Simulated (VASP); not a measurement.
Set up this calculation in VASP 6.6.1, as the native input.

| Quantity | Value |
| --- | --- |
| Task | single point |
| Functional | PBEsol |
| Potentials or basis | VASP PAW PBE potentials, release 64 (Ra_sv, S) |
| Cutoff | 520 eV |
| k mesh | 6 × 6 × 2 |
| Occupations | gaussian, width 0.05 eV |
| Spin | no spin polarisation |
| Dipole correction | no |
| Further INCAR settings | ALGO = Normal; EDIFF = 1e-06; NBANDS = 24 |

The structure of RaS lies in POSCAR:

```
RaS
1.0
    5.2156172174      0.0000000000      0.0000000000
   -2.6078086087      4.5168570067      0.0000000000
    0.0000000000      0.0000000000     14.9215443248
Ra S
2 2
Direct
    0.3333333333      0.6666666667      0.2500000000
    0.6666666667      0.3333333333      0.7500000000
    0.3333333333      0.6666666667      0.7500000000
    0.6666666667      0.3333333333      0.2500000000
```

One way to write it, as run:

INCAR

```
SYSTEM = RaS
PREC     = Accurate       ! precision mode
ENCUT    = 520            ! plane-wave cutoff, eV
EDIFF    = 1E-6           ! SCF threshold, eV
ISMEAR   = 0              ! smearing method
SIGMA    = 0.05           ! smearing width, eV
LREAL    = .False.        ! projectors in reciprocal space
LASPH    = .True.         ! aspherical terms in the spheres
NELM     = 100            ! most SCF steps
ALGO     = Normal         ! electronic algorithm
ISIF     = 2              ! what is computed and relaxed
LWAVE    = .False.        ! write WAVECAR
LCHARG   = .False.        ! write CHGCAR
GGA      = PS             ! functional
NBANDS   = 24             ! bands
```

KPOINTS

```
Automatic mesh
0
Gamma
  6 6 2
  0 0 0
```

Potentials or basis: VASP PAW PBE potentials, release 64 (Ra_sv, S).

Run with:

```console
$ cat potpaw_PBE.64/Ra_sv/POTCAR potpaw_PBE.64/S/POTCAR > POTCAR
$ mpirun -np 1 vasp_std > vasp.out
```

It gave:

```yaml
Pressure: 0.0 GPa
Band_gap_on_the_k_mesh: 1.69 eV (least direct gap 2.13 eV)
```

Caveat: the PAW data sets were made with another functional, which shifts forces and pressure a little; spin-orbit coupling is left out, which moves the levels of the heavy elements.

Run time: 98 s on 1 thread of AMD EPYC 9R45 96-Core Processor (Zen 5), on a shared host, peak memory 0.45 GiB.
